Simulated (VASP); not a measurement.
# In (P2_1/m) in VASP: single point with r2SCAN

Aim: the single point of In with r2SCAN.

Everything below comes from runs of VASP 6.6.1. Logs are shortened: lines on timing, memory, paths and dates and some standing lists are left out, and cuts for length are marked.

**1. The cell of the first run**

It takes space group P2_1/m (No. 11, monoclinic). Conventional cell: a = 6.246 Å, b = 4.873 Å, c = 11.078 Å, α = 90.00°, β = 101.79°, γ = 90.00°. In (site symmetry m) has 14 In at 2.64 to 3.58 Å within 3.6 Å. In (site symmetry m) has 14 In at 2.64 to 3.52 Å within 3.6 Å. In (site symmetry m) has 14 In at 2.49 to 3.54 Å within 3.6 Å. Within 3.3 Å of In (site symmetry m) lie 7 In at 2.49 to 3.30 Å. Within 3.7 Å of In (site symmetry m) lie 14 In at 2.65 to 3.65 Å. In (site symmetry m) has 14 In at 2.62 to 3.64 Å within 3.7 Å. Within 3.7 Å of In (site symmetry m) lie 14 In at 2.63 to 3.65 Å. In (site symmetry m) has 16 In at 2.77 to 3.67 Å within 3.7 Å.

**2. Single point, r2SCAN**

The input, POSCAR:

```
In
1.0
    6.2457510000      0.0000000000      0.0000000000
    0.0000000000      4.8726340000      0.0000000000
   -2.2629370000      0.0000000000     10.8443710000
In
16
Direct
    0.0314000000      0.2500000000      0.6210000000
    0.9686000000      0.7500000000      0.3790000000
    0.6605000000      0.2500000000      0.4569000000
    0.3395000000      0.7500000000      0.5431000000
    0.3275000000      0.2500000000      0.9302000000
    0.6725000000      0.7500000000      0.0698000000
    0.3390000000      0.2500000000      0.1565000000
    0.6610000000      0.7500000000      0.8435000000
    0.4719000000      0.2500000000      0.6503000000
    0.5281000000      0.7500000000      0.3497000000
    0.1345000000      0.2500000000      0.3406000000
    0.8655000000      0.7500000000      0.6594000000
    0.7704000000      0.2500000000      0.1717000000
    0.2296000000      0.7500000000      0.8283000000
    0.8707000000      0.2500000000      0.8958000000
    0.1293000000      0.7500000000      0.1042000000
```

The input, INCAR.step1:

```
SYSTEM = In
PREC = Accurate
ENCUT = 520
ISMEAR = 0
SIGMA = 0.0257
LREAL = Auto
LASPH = .True.
NELM = 100
NBANDS = 118
GGA = PE
ALGO = Normal
EDIFF = 1E-4
LWAVE = .True.
LCHARG = .False.
KPAR = 2
```

The input, INCAR.step2:

```
SYSTEM = In
PREC = Accurate
ENCUT = 520
EDIFF = 1E-6
ISMEAR = 0
SIGMA = 0.0257
LREAL = Auto
LASPH = .True.
NELM = 100
ALGO = Normal
ISIF = 2
LWAVE = .False.
LCHARG = .True.
METAGGA = R2SCAN
LMIXTAU = .True.
LVHAR = .True.
NBANDS = 118
ISTART = 1
KPAR = 2
```

The input, KPOINTS:

```
Automatic mesh
0
Gamma
  4 5 3
  0 0 0
```

Potentials or basis: VASP PAW PBE potentials, release 64 (In_d).

On the command line:

```
$ cat potpaw_PBE.64/In_d/POTCAR > POTCAR
$ cp INCAR.step1 INCAR
$ mpirun -np 2 vasp_std > vasp.out
$ cp INCAR.step2 INCAR
$ mpirun -np 2 vasp_std > vasp.out
```

OUTCAR:

```text
SYSTEM = In
   PREC = Accurate
   ENCUT = 520
   EDIFF = 1E-6
   ISMEAR = 0
   LREAL = Auto
   LASPH = .True.
   NELM = 100
   ISIF = 2
   METAGGA = R2SCAN
   ISTART = 1

 ion  position               nearest neighbor table
   1  0.031  0.250  0.621-   3 2.64   9 2.70  12 2.71  12 2.71  11 3.30   4 3.33   4 3.33  15 3.39
                            14 3.40  14 3.40   5 3.54   9 3.57   2 3.58   2 3.58
   2  0.969  0.750  0.379-   4 2.64  10 2.70  11 2.71  11 2.71  12 3.30   3 3.33   3 3.33  16 3.39
                            13 3.40  13 3.40   6 3.54  10 3.57   1 3.58   1 3.58
   3  0.660  0.250  0.457-   1 2.64   9 2.65  10 2.76  10 2.76  11 3.27   2 3.33   2 3.33  13 3.37
                            12 3.38  12 3.38   4 3.41   4 3.41  11 3.46   7 3.52
   4  0.340  0.750  0.543-   2 2.64  10 2.65   9 2.76   9 2.76  12 3.27   1 3.33   1 3.33  14 3.37
                            11 3.38  11 3.38   3 3.41   3 3.41  12 3.46   8 3.52
   5  0.328  0.250  0.930-   7 2.49  14 2.70  14 2.70  15 2.80   9 3.40   6 3.41   6 3.41  13 3.43
                             8 3.47   8 3.47  16 3.49  16 3.49  15 3.49   1 3.54
   6  0.672  0.750  0.070-   8 2.49  13 2.70  13 2.70  16 2.80  10 3.40   5 3.41   5 3.41  14 3.43
                             7 3.47   7 3.47  15 3.49  15 3.49  16 3.49   2 3.54
   7  0.339  0.250  0.157-   5 2.49  11 2.62  13 2.67  16 2.77  16 2.77  10 3.30  10 3.30   6 3.47
                             6 3.47   3 3.52  13 3.59  15 3.67
   8  0.661  0.750  0.843-   6 2.49  12 2.62  14 2.67  15 2.77  15 2.77   9 3.30   9 3.30   5 3.47
                             5 3.47   4 3.52  14 3.59  16 3.67
   9  0.472  0.250  0.650-   3 2.65   1 2.70   4 2.76   4 2.76  15 3.29   8 3.30   8 3.30   5 3.40
                            12 3.45  12 3.45   1 3.57  11 3.64  14 3.65  14 3.65
  10  0.528  0.750  0.350-   4 2.65   2 2.70   3 2.76   3 2.76  16 3.29   7 3.30   7 3.30   6 3.40
                            11 3.45  11 3.45   2 3.57  12 3.64  13 3.65  13 3.65
  11  0.135  0.250  0.341-   7 2.62  13 2.63   2 2.71   2 2.71   3 3.27   1 3.30   4 3.38   4 3.38
                            10 3.45  10 3.45   3 3.46  16 3.57  16 3.57   9 3.64
  12  0.865  0.750  0.659-   8 2.62  14 2.63   1 2.71   1 2.71   4 3.27   2 3.30   3 3.38   3 3.38
                             9 3.45   9 3.45   4 3.46  15 3.57  15 3.57  10 3.64
  13  0.770  0.250  0.172-  11 2.63   7 2.67   6 2.70   6 2.70  15 3.24   3 3.37   2 3.40   2 3.40
                             5 3.43  16 3.49  16 3.49   7 3.59  10 3.65  10 3.65
  14  0.230  0.750  0.828-  12 2.63   8 2.67   5 2.70   5 2.70  16 3.24   4 3.37   1 3.40   1 3.40
                             6 3.43  15 3.49  15 3.49   8 3.59   9 3.65   9 3.65
  15  0.871  0.250  0.896-   8 2.77   8 2.77   5 2.80  13 3.24   9 3.29   1 3.39   6 3.49   6 3.49
                             5 3.49  14 3.49  14 3.49  16 3.51  16 3.51  12 3.57  12 3.57   7 3.67
  16  0.129  0.750  0.104-   7 2.77   7 2.77   6 2.80  14 3.24  10 3.29   2 3.39   5 3.49   5 3.49
                             6 3.49  13 3.49  13 3.49  15 3.51  15 3.51  11 3.57  11 3.57   8 3.67

  LATTYP: Found a simple monoclinic cell.
 ALAT       =     6.2457510000
 B/A-ratio  =     0.7801518184
 C/A-ratio  =     1.7736799132
 COS(beta)  =    -0.2042737443

  Lattice vectors:

 A1 = (   6.2457510000,   0.0000000000,   0.0000000000)
 A2 = (   0.0000000000,   4.8726340000,   0.0000000000)
 A3 = (  -2.2629370000,   0.0000000000,  10.8443710000)

Analysis of symmetry for initial positions (statically):
=====================================================================
 Subroutine PRICEL returns:
 Original cell was already a primitive cell.

 Routine SETGRP: Setting up the symmetry group for a
 simple monoclinic supercell.

 Subroutine GETGRP returns: Found  4 space group operations
 (whereof  2 operations were pure point group operations)
 out of a pool of  4 trial point group operations.

The static configuration has the point symmetry S_2 .
 The point group associated with its full space group is C_2h.

Analysis of symmetry for dynamics (positions and initial velocities):
=====================================================================
 Subroutine PRICEL returns:
 Original cell was already a primitive cell.

 Routine SETGRP: Setting up the symmetry group for a
 simple monoclinic supercell.

 Subroutine GETGRP returns: Found  4 space group operations
 (whereof  2 operations were pure point group operations)
 out of a pool of  4 trial point group operations.

The dynamic configuration has the point symmetry S_2 .
 The point group associated with its full space group is C_2h.

 Subroutine INISYM returns: Found  4 space group operations
 (whereof  2 operations are pure point group operations),
 and found     1 'primitive' translations

----------------------------------------------------------------------------------------

                                     Primitive cell

  volume of cell :     330.0295

  direct lattice vectors                    reciprocal lattice vectors
[... 62 lines left out ...]
  Shift w.r.t. Gamma in fractional coordinates (k-lattice)
     0.000000000  0.000000000  0.000000000

 Subroutine IBZKPT returns following result:
 ===========================================

 Found     21 irreducible k-points:

 Following reciprocal coordinates:
            Coordinates               Weight
  0.000000  0.000000  0.000000      1.000000
  0.250000  0.000000  0.000000      2.000000
  0.500000  0.000000  0.000000      1.000000
  0.000000  0.200000  0.000000      2.000000
  0.250000  0.200000  0.000000      4.000000
  0.500000  0.200000  0.000000      2.000000
[... 13 lines left out ...]
  0.500000  0.400000  0.333333      4.000000
 -0.250000  0.400000  0.333333      4.000000
   k-points           NKPTS =     21   k-points in BZ     NKDIM =     21   number of bands    NBANDS=    118
   number of dos      NEDOS =    301   number of ions     NIONS =     16
   total plane-waves  NPLWV = 145152
   dimension x,y,z NGX =    48 NGY =   36 NGZ =   84
   dimension x,y,z NGXF=    96 NGYF=   72 NGZF=  168
   ions per type =              16
   NGX,Y,Z   is equivalent  to a cutoff of  12.78, 12.28, 12.61 a.u.
   NGXF,Y,Z  is equivalent  to a cutoff of  25.55, 24.57, 25.21 a.u.
 SYSTEM =  In
   PREC   = accura    normal or accurate (medium, high low for compatibility)
   ISTART =      1    job   : 0-new  1-cont  2-samecut
   ICHARG =      0    charge: 1-file 2-atom 10-const
   ISPIN  =      1    spin polarized calculation?
   LNONCOLLINEAR =      F non collinear calculations
   LSORBIT =      F    spin-orbit coupling
   LASPH  =      T    aspherical Exc in radial PAW
   ENCUT  =  520.0 eV  38.22 Ry    6.18 a.u.  11.61  9.06 20.60*2*pi/ulx,y,z
   NELM   =    100;   NELMIN=  2; NELMDL=  0     # of ELM steps
   EDIFF  = 0.1E-05   stopping-criterion for ELM
   LREAL  =      T    real-space projection
   EDIFFG = 0.1E-04   stopping-criterion for IOM
   NSW    =      0    number of steps for IOM
   IBRION =     -1    ionic relax: 0-MD 1-quasi-New 2-CG
   NFREE  =      0    steps in history (QN), initial steepest desc. (CG)
   ISIF   =      2    stress and relaxation
   ISYM   =      2    0-nonsym 1-usesym 2-fastsym
   POTIM  = 0.5000    time-step for ionic-motion
   TEBEG  =    0.0;   TEEND  =   0.0 temperature during run
   PSTRESS=    0.0 pullay stress
   NELECT =     208.0000    total number of electrons
   NUPDOWN=      -1.0000    fix difference up-down
   EMIN   =  10.00;   EMAX   =-10.00  energy-range for DOS
   EFERMI =   0.00;   METHOD = LEGACY
   ISMEAR =     0;   SIGMA  =   0.03  broadening in eV -4-tet -1-fermi 0-gaus
   EFERMI_NEDOS =   21; number of points for ismear=-14 and -15
   IALGO  =     38    algorithm
   IMIX   =      4    mixing-type and parameters
     AMIX     =   0.40;   BMIX     =  1.00
     AMIX_MAG =   1.60;   BMIX_MAG =  1.00
  volume/ion in A,a.u.               =      20.63       139.20
  Fermi-wavevector in a.u.,A,eV,Ry     =   1.403605  2.652429 26.804945  1.970108
  Thomas-Fermi vector in A             =   2.526250
   LORBIT       =      0    0 simple, 1 ext, 2 COOP (PROOUT), +10 PAW based schemes
   METAGGA = R2SCAN    functional components
   LHFCALC =     F    Hartree Fock is set to
   AEXX    =    0.0000 exact exchange contribution
   IVDW    =     0    specifies the selected vdW correction
   LEPSILON=     F    determine dielectric tensor
   LRPA    =     F    only Hartree local field effects (RPA)
 non-spin polarized calculation
 Gauss-broadening in eV      SIGMA  =   0.03
  energy-cutoff  :      520.00
  volume of cell :      330.03
 maximum number of plane-waves:      8916
 NGX is ok and might be reduce to    48

 number of electron     207.9999973 magnetization

 Free energy of the ion-electron system (eV)
  ---------------------------------------------------
  ext. energy  EPLUGINS =         0.00000000
  ---------------------------------------------------
  free energy    TOTEN  =      -351.22014736 eV

  energy without entropy =     -351.21691338  energy(sigma->0) =     -351.21853037

 E-fermi :  10.5503     XC(G=0): -12.3269

 val. band max:       10.5501662305   @ k =   0.5000   0.0000   0.3333
 cond. band min:      10.5561738599   @ k =  -0.2500   0.2000   0.3333
 fundamental gap:      0.0060076294
 Fermi energy:        10.5503031037

 k-point     1 :       0.0000    0.0000    0.0000
  band No.  band energies     occupation
      1      -6.0418      2.00000
      2      -5.9976      2.00000
      3      -5.8166      2.00000
      4      -5.8000      2.00000
      5      -5.7361      2.00000
      6      -5.7267      2.00000
[... 2488 lines left out ...]
    115      14.4248      0.00000
    116      14.8746      0.00000
 [bands above 116 left out]

------------------------ aborting loop because EDIFF is reached ----------------------------------------

  FORCE on cell =-STRESS in cart. coord.  units (eV):
  Direction    XX          YY          ZZ          XY          YZ          ZX
  --------------------------------------------------------------------------------------
  -------------------------------------------------------------------------------------
  Total       62.0961196     55.1993260     57.2184898      0.0000000      0.0000000      2.8355778
  in kB      301.4548112    267.9733050    277.7756350      0.0000000      0.0000000     13.7657326
  external PRESSURE =     282.4012504 kB  Pullay stress =       0.0000000 kB

 VOLUME and BASIS-vectors are now :
 -----------------------------------------------------------------------------
  energy-cutoff  :      520.00
  volume of cell :      330.03
      direct lattice vectors                 reciprocal lattice vectors
     6.245751000  0.000000000  0.000000000     0.160108848  0.000000000  0.033410535
     0.000000000  4.872634000  0.000000000     0.000000000  0.205227809  0.000000000
    -2.262937000  0.000000000 10.844371000     0.000000000  0.000000000  0.092213739

 POSITION                                       TOTAL-FORCE (eV/Angst)
 -----------------------------------------------------------------------------------
     -1.20917      1.21816      6.73435         0.996886     -0.000000      0.524693
      5.19198      3.65448      4.11002        -0.996886      0.000000     -0.524693
      3.09138      1.21816      4.95479         0.097855      0.000000     -1.553965
      0.89143      3.65448      5.88958        -0.097855      0.000000      1.553965
     -0.05950      1.21816     10.08743         1.096958      0.000000     -2.069982
      4.04231      3.65448      0.75694        -1.096958      0.000000      2.069982
[... 8 lines left out ...]
      3.41104      1.21816      9.71439        -0.198897      0.000000      0.195173
      0.57178      3.65448      1.12998         0.198897      0.000000     -0.195173
 -----------------------------------------------------------------------------------
    total drift:                               -0.000000      0.000000      0.000000

  FREE ENERGIE OF THE ION-ELECTRON SYSTEM (eV)
  ---------------------------------------------------
  free  energy   TOTEN  =      -351.2201473576 eV

  energy  without entropy=     -351.2169133806  energy(sigma->0) =     -351.21853037
```

It took 22 min on 2 MPI ranks of AMD EPYC 9R45 (Zen 5), shared host; peak memory 0.69 GiB.

Results:

```
Free energy            : -351.2201 eV
Pressure               : 28.2 GPa
Largest force          : 2.343 eV/Å
Band gap on the k mesh : zero (bands 104 and 105 overlap by 1.33 eV)
```

Forces in eV/Å, atoms in the order of the input:
```
In   0.997  0.000  0.525
In  -0.997  0.000 -0.525
In   0.098  0.000 -1.554
In  -0.098  0.000  1.554
In   1.097  0.000 -2.070
In  -1.097  0.000  2.070
In  -0.053  0.000  1.891
In   0.053  0.000 -1.891
In   0.287  0.000  2.292
In  -0.287  0.000 -2.292
In   0.712  0.000  1.760
In  -0.712  0.000 -1.760
In   0.475  0.000 -0.245
In  -0.475  0.000  0.245
In  -0.199  0.000  0.195
In   0.199  0.000 -0.195
```

Levels at points of the mesh, in eV from the Fermi level:
```tsv
k point	band 102	band 103	band 104	band 105	band 106	band 107
(0.00, 0.00, 0.00)	-0.04	0.02	0.36	0.44	0.54	0.64
(0.50, 0.00, 0.00)	-1.29	-1.12	-1.12	-0.74	-0.21	1.13
```

Caveat: the cell stands under pressure; the PAW data sets were made with another functional, which shifts forces and pressure a little; spin-orbit coupling is left out, which moves the levels of the heavy elements.
